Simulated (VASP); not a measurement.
# Fe (P-1) in VASP: single point with r2SCAN

Aim: the single point of Fe with r2SCAN.

All numbers are computed with VASP 6.6.1; they aren't measurements. Logs are shortened: lines on timing, memory, paths and dates and some standing lists are left out, and cuts for length are marked.

### Step 1. The cell of the first run

The typed cell holds 2 atoms: a = 2.415 Å, b = 2.647 Å, c = 4.273 Å, α = 89.96°, β = 89.90°, γ = 63.01°.

### Step 2. Single point, r2SCAN

File POSCAR:

```
Fe
1.0
    2.4153734936      0.0000000000      0.0000000000
    1.2012560615      2.3586740141      0.0000000000
    0.0072576999     -0.0001609533      4.2730867543
Fe
2
Direct
    0.8630046300      0.7705153400      0.7500009000
    0.1369953700      0.2294846600      0.2499991000
```

File INCAR.step1:

```
PREC     = Accurate       # precision mode
ENCUT    = 660            # plane-wave cutoff, eV
ISMEAR   = -1             # smearing method
SIGMA    = 0.05           # smearing width, eV
LREAL    = F              # projectors in reciprocal space
LASPH    = T              # aspherical terms in the spheres
NELM     = 120            # most SCF steps
NBANDS   = 15             # bands
GGA      = PE             # functional
ALGO     = Normal         # electronic algorithm
EDIFF    = 1E-5           # SCF threshold, eV
LWAVE    = T              # write WAVECAR
LCHARG   = F              # write CHGCAR
GGA_COMPAT= F
```

File INCAR.step2:

```
PREC     = Accurate       # precision mode
ENCUT    = 660            # plane-wave cutoff, eV
EDIFF    = 1E-6           # SCF threshold, eV
ISMEAR   = -1             # smearing method
SIGMA    = 0.05           # smearing width, eV
LREAL    = F              # projectors in reciprocal space
LASPH    = T              # aspherical terms in the spheres
NELM     = 120            # most SCF steps
ALGO     = Normal         # electronic algorithm
ISIF     = 2              # what is computed and relaxed
LWAVE    = F              # write WAVECAR
LCHARG   = F              # write CHGCAR
METAGGA  = R2SCAN         # meta-GGA
LMIXTAU  = T            
NBANDS   = 15             # bands
ISTART   = 1            
GGA_COMPAT= F
```

File KPOINTS:

```
regular mesh
0
Gamma
  13 12 7
```

Potentials or basis: VASP PAW PBE potentials, release 64 (Fe).

Started as:

```
> cat potpaw_PBE.64/Fe/POTCAR > POTCAR
> cp INCAR.step1 INCAR
> mpirun -np 1 vasp_std > vasp.out
> cp INCAR.step2 INCAR
> mpirun -np 1 vasp_std > vasp.out
```

OUTCAR:

```text
PREC = Accurate
   ENCUT = 660
   EDIFF = 1E-6
   ISMEAR = -1
   LREAL = F
   LASPH = T
   NELM = 120
   ISIF = 2
   METAGGA = R2SCAN
   ISTART = 1

 ion  position               nearest neighbor table
   1  0.863  0.771  0.750-   2 2.49   2 2.49   2 2.68   2 2.68   2 2.68   2 2.69
   2  0.137  0.229  0.250-   1 2.49   1 2.49   1 2.68   1 2.68   1 2.68   1 2.69

  LATTYP: Found a triclinic cell.
 ALAT       =     2.4153734936
 B/A-ratio  =     1.0958772326
 C/A-ratio  =     1.7691230496
 COS(alpha) =     0.0007372433
 COS(beta)  =     0.0016984653
 COS(gamma) =     0.4538260193

  Lattice vectors:

 A1 = (   2.4153734936,   0.0000000000,   0.0000000000)
 A2 = (   1.2012560615,   2.3586740141,   0.0000000000)
 A3 = (   0.0072576999,  -0.0001609533,   4.2730867543)

Analysis of symmetry for initial positions (statically):
=====================================================================
 Subroutine PRICEL returns:
 Original cell was already a primitive cell.

 Routine SETGRP: Setting up the symmetry group for a
 triclinic supercell.

 Subroutine GETGRP returns: Found  2 space group operations
 (whereof  2 operations were pure point group operations)
 out of a pool of  2 trial point group operations.

The static configuration has the point symmetry S_2 .

Analysis of symmetry for dynamics (positions and initial velocities):
=====================================================================
 Subroutine PRICEL returns:
 Original cell was already a primitive cell.

 Routine SETGRP: Setting up the symmetry group for a
 triclinic supercell.

 Subroutine GETGRP returns: Found  2 space group operations
 (whereof  2 operations were pure point group operations)
 out of a pool of  2 trial point group operations.

The dynamic configuration has the point symmetry S_2 .

 Subroutine INISYM returns: Found  2 space group operations
 (whereof  2 operations are pure point group operations),
 and found     1 'primitive' translations

----------------------------------------------------------------------------------------

                                     Primitive cell

  volume of cell :      24.3441

  direct lattice vectors                    reciprocal lattice vectors
     2.415373494  0.000000000  0.000000000     0.414014645 -0.210854743 -0.000711133
     1.201256062  2.358674014  0.000000000     0.000000000  0.423967023  0.000015969
     0.007257700 -0.000160953  4.273086754     0.000000000  0.000000000  0.234022864

  length of vectors
[... 90 lines left out ...]
   POTIM  = 0.5000    time-step for ionic-motion
   TEBEG  =    0.0;   TEEND  =   0.0 temperature during run
   PSTRESS=    0.0 pullay stress
   NELECT =      16.0000    total number of electrons
   NUPDOWN=      -1.0000    fix difference up-down
   EMIN   =  10.00;   EMAX   =-10.00  energy-range for DOS
   EFERMI =   0.00;   METHOD = LEGACY
   ISMEAR =    -1;   SIGMA  =   0.05  broadening in eV -4-tet -1-fermi 0-gaus
   EFERMI_NEDOS =   21; number of points for ismear=-14 and -15
   IALGO  =     38    algorithm
   IMIX   =      4    mixing-type and parameters
     AMIX     =   0.40;   BMIX     =  1.00
     AMIX_MAG =   1.60;   BMIX_MAG =  1.00
  volume/ion in A,a.u.               =      12.17        82.14
  Fermi-wavevector in a.u.,A,eV,Ry     =   1.423367  2.689773 27.565039  2.025973
  Thomas-Fermi vector in A             =   2.543972
   LORBIT       =      0    0 simple, 1 ext, 2 COOP (PROOUT), +10 PAW based schemes
   METAGGA = R2SCAN    functional components
   LHFCALC =     F    Hartree Fock is set to
   AEXX    =    0.0000 exact exchange contribution
   IVDW    =     0    specifies the selected vdW correction
   LEPSILON=     F    determine dielectric tensor
   LRPA    =     F    only Hartree local field effects (RPA)
 non-spin polarized calculation
  energy-cutoff  :      660.00
  volume of cell :       24.34
 maximum number of plane-waves:       955
   NGX = 11   NGY = 11   NGZ = 17

 number of electron      16.0000003 magnetization

 Free energy of the ion-electron system (eV)
  ---------------------------------------------------
  ext. energy  EPLUGINS =         0.00000000
  ---------------------------------------------------
  free energy    TOTEN  =       -26.44027622 eV

  energy without entropy =      -26.40637451  energy(sigma->0) =      -26.42332536

 E-fermi :   4.9581     XC(G=0): -13.8611

 val. band max:        4.9570388393   @ k =  -0.3846  -0.4167   0.4286
 cond. band min:       4.9590680955   @ k =  -0.2308   0.0833   0.1429
 fundamental gap:      0.0020292562
 Fermi energy:         4.9580950306

 k-point     1 :       0.0000    0.0000    0.0000
  band No.  band energies     occupation
      1      -3.4300      2.00000
      2       0.7247      2.00000
      3       2.9413      2.00000
      4       2.9618      2.00000
      5       3.9047      2.00000
      6       3.9291      2.00000
      7       4.4170      1.99996
      8       4.4700      1.99988
      9       4.7862      1.93771
     10       5.0822      0.15417
     11       5.3174      0.00151
     12       5.6867      0.00000
     13      11.6740      0.00000
     14      24.4727      0.00000
[... 401 lines left out ...]
      2       1.6387      2.00000
      3       2.5336      2.00000
      4       3.1986      2.00000
      5       3.7131      2.00000
      6       3.9325      2.00000
      7       4.1152      2.00000
      8       4.1992      2.00000
      9       4.3707      1.99998
     10       4.4315      1.99995
     11       5.6930      0.00000
     12       8.8915      0.00000
     13      11.9519      0.00000
     14      21.3972      0.00000
     15      23.3850      0.00000

 [... further k-points ...]

------------------------ aborting loop because EDIFF is reached ----------------------------------------

  FORCE on cell =-STRESS in cart. coord.  units (eV):
  Direction    XX          YY          ZZ          XY          YZ          ZX
  --------------------------------------------------------------------------------------
  -------------------------------------------------------------------------------------
  Total       -3.4760887     -6.9916402     -6.9632596      0.0198395      0.0008975     -0.0129021
  in kB     -228.7744435   -460.1460762   -458.2782453      1.3057104      0.0590700     -0.8491382
  external PRESSURE =    -382.3995883 kB  Pullay stress =       0.0000000 kB

 VOLUME and BASIS-vectors are now :
 -----------------------------------------------------------------------------
  energy-cutoff  :      660.00
  volume of cell :       24.34
      direct lattice vectors                 reciprocal lattice vectors
     2.415373494  0.000000000  0.000000000     0.414014645 -0.210854743 -0.000711133
     1.201256062  2.358674014  0.000000000     0.000000000  0.423967023  0.000015969
     0.007257700 -0.000160953  4.273086754     0.000000000  0.000000000  0.234022864

 POSITION                                       TOTAL-FORCE (eV/Angst)
 -----------------------------------------------------------------------------------
      3.01551      1.81727      3.20482         0.030783      0.445915     -0.000195
      0.60838      0.54124      1.06827        -0.030783     -0.445915      0.000195
 -----------------------------------------------------------------------------------
    total drift:                               -0.000000     -0.000000      0.000000

  FREE ENERGIE OF THE ION-ELECTRON SYSTEM (eV)
  ---------------------------------------------------
  free  energy   TOTEN  =       -26.4402762150 eV

  energy  without entropy=      -26.4063745085  energy(sigma->0) =      -26.42332536
```

OUTCAR.step1:

```text
PREC = Accurate
   ENCUT = 660
   ISMEAR = -1
   LREAL = F
   LASPH = T
   NELM = 120
[... 655 lines left out ...]
 -----------------------------------------------------------------------------------
      3.01551      1.81727      3.20482         0.031379      0.474070     -0.000182
      0.60838      0.54124      1.06827        -0.031379     -0.474070      0.000182
 -----------------------------------------------------------------------------------
    total drift:                               -0.000000     -0.000000      0.000000

  FREE ENERGIE OF THE ION-ELECTRON SYSTEM (eV)
  ---------------------------------------------------
  free  energy   TOTEN  =       -15.5725262918 eV

  energy  without entropy=      -15.5366618961  energy(sigma->0) =      -15.55459409
```

OSZICAR.step1:

```text
N       E                     dE             d eps       ncg     rms          rms(c)
DAV:   1     0.846779129129E+02    0.84678E+02   -0.83320E+03 16522   0.162E+03
DAV:   2    -0.165072042351E+02   -0.10119E+03   -0.91044E+02 16417   0.255E+02
DAV:   3    -0.188045639079E+02   -0.22974E+01   -0.21732E+01 19896   0.562E+01
DAV:   4    -0.188192086498E+02   -0.14645E-01   -0.14639E-01 19581   0.378E+00
DAV:   5    -0.188193940613E+02   -0.18541E-03   -0.18541E-03 20141   0.411E-01    0.150E+01
DAV:   6    -0.160465637681E+02    0.27728E+01   -0.17549E+01 17474   0.833E+01    0.539E+00
DAV:   7    -0.156033369250E+02    0.44323E+00   -0.19072E+00 18188   0.272E+01    0.973E-01
DAV:   8    -0.155819012295E+02    0.21436E-01   -0.11995E-02 25500   0.170E+00    0.477E-01
DAV:   9    -0.155725935213E+02    0.93077E-02   -0.24840E-03 25473   0.733E-01    0.985E-02
DAV:  10    -0.155725243308E+02    0.69191E-04   -0.27579E-04 21616   0.310E-01    0.444E-02
DAV:  11    -0.155725262918E+02   -0.19611E-05   -0.40057E-06 11768   0.342E-02
   1 F= -.15572526E+02 E0= -.15554594E+02  d E =-.358644E-01
```

Wall time 17 min (1 thread of Oxide Virtual Turin-like, shared host); peak memory 0.32 GiB.

What came out:

- Free energy: -26.4403 eV
- Pressure: -38.2 GPa
- Largest force: 0.447 eV/Å
- Band gap on the k mesh: zero (bands 8 and 9 overlap by 1.42 eV)

Forces on the atoms (eV/Å):
```
Fe   0.031  0.446  0.000
Fe  -0.031 -0.446  0.000
```

Levels at points of the mesh, in eV from the Fermi level:
```
           k point  band 6  band 7  band 8  band 9  band 10  band 11
(0.00, 0.00, 0.00)   -1.03   -0.54   -0.49   -0.17     0.12     0.36
(0.00, 0.50, 0.00)   -1.61   -0.73    0.66    0.83     0.91     2.44
```

Caveat: the stress differs along the axes, from -46 to -23 GPa; the PAW data sets were made with another functional, which shifts forces and pressure a little; the run has no spin polarisation. Spin polarisation is off, so any magnetic state and its effect on volume and gap are missing.
